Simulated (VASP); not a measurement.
A run of VASP 6.6.1 is set up as follows.

INCAR

```
PREC = Accurate
ENCUT = 650
EDIFF = 1E-7
ISMEAR = -1
SIGMA = 0.05
LREAL = Auto
LASPH = T
NELM = 200
ALGO = Normal
ISIF = 2
LWAVE = F
LCHARG = F
ISPIN = 2
MAGMOM = 0 0 0 0 0 0 0 0 0.167 0.167 0 0 0 0 0 0 0.167 0.167 0 0 0 0 0 0 0.167 0.167 0 0 0.167 0.167 0 0 0.167 0.167 0.167 0.167 0 0 0 0
LORBIT = 11
GGA = PS
IBRION = 2
NSW = 100
EDIFFG = -0.03
ISYM = -1
GGA_COMPAT = F
NELMIN = 4
KPAR = 1
```

The input KPOINTS:

```
explicit points
1
Reciprocal
  0.25000000   0.25000000   0.25000000 1
```

File POSCAR:

```
Cs4LiCa3F12
1.0
    8.9888280000      0.0000000000      0.0000000000
    0.0000000000      8.9888280000      0.0000000000
    0.0000000000      0.0000000000      8.9888280000
Cs Li Ca F
8 2 6 24
Direct
    0.9977080000      0.0014750000      0.9997680000
    0.0012500000      0.9999520000      0.5043310000
    0.0038040000      0.5007330000      0.9978910000
    0.9998770000      0.5006630000      0.5003820000
    0.4992670000      0.0027410000      0.9973310000
    0.5014510000      0.9973530000      0.5017020000
    0.4969640000      0.4991080000      0.0002470000
    0.4992340000      0.4991040000      0.5013900000
    0.2496430000      0.2491780000      0.2444030000
    0.2542810000      0.2504050000      0.7510460000
    0.2488350000      0.7463960000      0.2499250000
    0.2492070000      0.7524490000      0.7484520000
    0.7520390000      0.2511900000      0.2513230000
    0.7473530000      0.2510020000      0.7497140000
    0.7526940000      0.7515470000      0.2504360000
    0.7468850000      0.7489650000      0.7494330000
    0.2491550000      0.2535380000      0.9985120000
    0.2497010000      0.2505380000      0.4992320000
    0.2518490000      0.7523990000      0.9997170000
    0.2518070000      0.7474940000      0.4999060000
    0.7463710000      0.2509710000      0.0031790000
    0.7490260000      0.2536520000      0.4998570000
    0.7516180000      0.7489890000      0.9989110000
    0.7479990000      0.7505970000      0.5001670000
    0.9983510000      0.2573020000      0.2495880000
    0.9975250000      0.2492130000      0.7516600000
    0.9982650000      0.7495900000      0.2507770000
    0.0048710000      0.7502910000      0.7450620000
    0.5014840000      0.2509040000      0.2504800000
    0.5033450000      0.2509420000      0.7487060000
    0.4983700000      0.7524470000      0.2520060000
    0.4987580000      0.7517860000      0.7453240000
    0.2522510000      0.9987770000      0.2479240000
    0.2506090000      0.0008550000      0.7532270000
    0.2503250000      0.4968040000      0.2519850000
    0.2515180000      0.5006670000      0.7517200000
    0.7520180000      0.9998310000      0.2504440000
    0.7440710000      0.0020170000      0.7513440000
    0.7477270000      0.5007200000      0.2534860000
    0.7488460000      0.5031930000      0.7502250000
```

Potentials or basis: VASP PAW PBE potentials, release 64 (Cs_sv, Li_sv, Ca_sv, F).

The run is started by

```sh
$ cat potpaw_PBE.64/Cs_sv/POTCAR potpaw_PBE.64/Li_sv/POTCAR potpaw_PBE.64/Ca_sv/POTCAR potpaw_PBE.64/F/POTCAR > POTCAR
$ mpirun -np 8 vasp_std > vasp.out
```

(1) Estimate the band gap on the k mesh.

(2) What does it give for the energy gained by relaxing?

(3) Estimate the site moments.

(4) Predict the net moment.

Answers

(1) 7.67 eV.

(2) 6.9 meV/atom.

(3) Cs +0.01; Li -0.00; Ca -0.00; F +0.23, +0.25, +0.01, +0.02, +0.11, +0.12, +0.10 (each value once) μB.

(4) 1.87 μB per cell.

Caveat: a moment this small can come from the mesh or the smearing; spin-orbit coupling is left out, which moves the levels of the heavy elements.

Time and hardware: the PBEsol relaxation behind this (40 atoms in its input) took 19 min of wall time on 8 MPI ranks of AMD EPYC 9R45 (Zen 5). The host was shared with other jobs, which can slow a run.
